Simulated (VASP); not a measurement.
SiRu: single point with PBEsol

The system is SiRu.

```
Ru Si
1.0
     2.89438    0.00000    0.00000
     0.00000    2.89438    0.00000
     0.00000    0.00000    2.89438
Ru Si
1 1
Direct
  0.00000 0.00000 0.00000
  0.50000 0.50000 0.50000
```

```
Program                : VASP 6.6.1
Task                   : single point
Functional             : PBEsol
Potentials or basis    : VASP PAW PBE potentials, release 64 (Ru_pv, Si)
Cutoff                 : 500 eV
k mesh                 : 9 × 9 × 9
Occupations            : fermi-dirac, width 0.05 eV
Spin                   : no spin polarisation
Dipole correction      : no
Further INCAR settings : ALGO = Normal; EDIFF = 1e-06; NBANDS = 16
```

The pressure is 5.3 GPa and the band gap on the k mesh is zero (band 9 reaches 13.95 eV, above the bottom of band 10 at 13.65 eV).

Levels at points of the mesh, in eV from the Fermi level:
```csv
k point,band 7,band 8,band 9,band 10,band 11,band 12
"(0.00, 0.00, 0.00)",-0.99,-0.99,-0.99,2.64,2.64,2.64
```

Run time: 5.8 s on 1 thread of Intel(R) Xeon(R) Platinum 8488C (Sapphire Rapids), with other jobs on the host, peak memory 0.13 GiB.

Caveat: the PAW data sets were made with another functional, which shifts forces and pressure a little.
